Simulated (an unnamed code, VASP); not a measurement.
This is a calculation of NiO for VASP 6.6.1.

The input POSCAR:

```
NiO
1.0
    0.0000000000      2.0577103256      2.0577103256
    2.0577103256      0.0000000000      2.0577103256
    2.0577103256      2.0577103256      0.0000000000
Ni O
1 1
Direct
    0.0000000000      0.0000000000      0.0000000000
    0.5000000000      0.5000000000      0.5000000000
```

Contents of INCAR.step1:

```
SYSTEM = NiO
  ALGO = Normal
  EDIFF = 1E-5
  ENCUT = 770
  GGA = PE
  GGA_COMPAT = .False.
  ISMEAR = -1
  ISPIN = 2
  LASPH = .True.
  LCHARG = .False.
  LMAXMIX = 4
  LREAL = .False.
  LWAVE = .True.
  MAGMOM = 1 0
  NBANDS = 23
  NELM = 200
  PREC = Accurate
  SIGMA = 0.05
```

Contents of INCAR.step2:

```
SYSTEM = NiO
  ALGO = Normal
  EDIFF = 1E-6
  ENCUT = 770
  GGA_COMPAT = .False.
  ISIF = 2
  ISMEAR = -1
  ISPIN = 2
  ISTART = 1
  IVDW = 13
  LASPH = .True.
  LCHARG = .True.
  LELF = .True.
  LMAXMIX = 4
  LMIXTAU = .True.
  LORBIT = 11
  LREAL = .False.
  LVHAR = .True.
  LWAVE = .False.
  MAGMOM = 1 0
  METAGGA = R2SCAN
  NBANDS = 23
  NELM = 200
  PREC = Accurate
  SIGMA = 0.05
  VDW_A1 = 0.51559235
  VDW_A2 = 5.77342911
  VDW_S6 = 1.0
  VDW_S8 = 0.6018749
```

File KPOINTS:

```
k-points
0
Gamma
  11 11 11
  0 0 0
```

Potentials or basis: VASP PAW PBE potentials, release 64 (Ni_sv_GW, O).

The run is started by

```bash
$ cat potpaw_PBE.64/Ni_sv_GW/POTCAR potpaw_PBE.64/O/POTCAR > POTCAR
$ cp INCAR.step1 INCAR
$ mpirun -np 1 vasp_std > vasp.out
$ cp INCAR.step2 INCAR
$ mpirun -np 1 vasp_std > vasp.out
```

Task: Set up the same calculation for the unnamed code. Potentials there: unnamed-code PAW.

Result: As run (the cutoff follows the program's own potentials):

Contents of input.yaml:

```yaml
crystal:
  lattice:
    - [0.0, 2.0577103256, 2.0577103256]
    - [2.0577103256, 0.0, 2.0577103256]
    - [2.0577103256, 2.0577103256, 0.0]
  atoms:
    - { symbol: Ni, position: [0.0, 0.0, 0.0], spin: 1.0 }
    - { symbol: O, position: [0.5, 0.5, 0.5] }
hamiltonian:
  xc: r2scan
  pseudopotentials: { kind: paw }
  dispersion: d4
magnetization:
  spin_polarized: true
kpoints:
  mp_grid: { grid: [11, 11, 11] }
scf:
  occupations: { method: fermi_dirac, width: 0.05 }
output:
  forces: true
  stress: true
  eigenvalues: true
```

Potentials or basis: unnamed-code PAW.

The run is started by

```sh
$ dft run input.yaml --threads 2 --pin off --max-ram 5120MiB --backend cpu --events-out ev --progress --plain --runs-dir out
```

Both were run:

|  | VASP | unnamed code | unnamed code less VASP |
| --- | --- | --- | --- |
| gap on the k mesh at the Fermi level (eV) | 0.70 | 0.67 | -0.025 |
| least direct gap on the mesh (eV) | 1.75 | 1.71 | -0.034 |
| pressure (GPa) | 10.7 | 11.3 | +0.56 |
| net moment per atom (μB) | 1.00 | 1.00 | 0.000 |
| size of the moment on the site where the two differ most (μB) | 1.70 | 1.66 | -0.039 |

VASP's potentials were made for PBE, not for r2SCAN. Site moments also hang on the region over which each program counts them.

Noted on the unnamed code's run: the magnetic or orbital state may not be the lowest; odd divisions of the mesh miss points on the zone boundary, where band edges often lie, so the gap on the mesh can be too wide.

How long it took:

- unnamed code: 5.7 s of wall time on 2 threads of an Arm Neoverse V1, started by `dft run input.yaml --threads 2 --pin off --max-ram 5120MiB --backend cpu --events-out ev --progress --plain --runs-dir out`.

Each time is that of a single run on a host shared with other jobs, which can slow it. A run may also have computed things that aren't shown. The unnamed code was a development build.
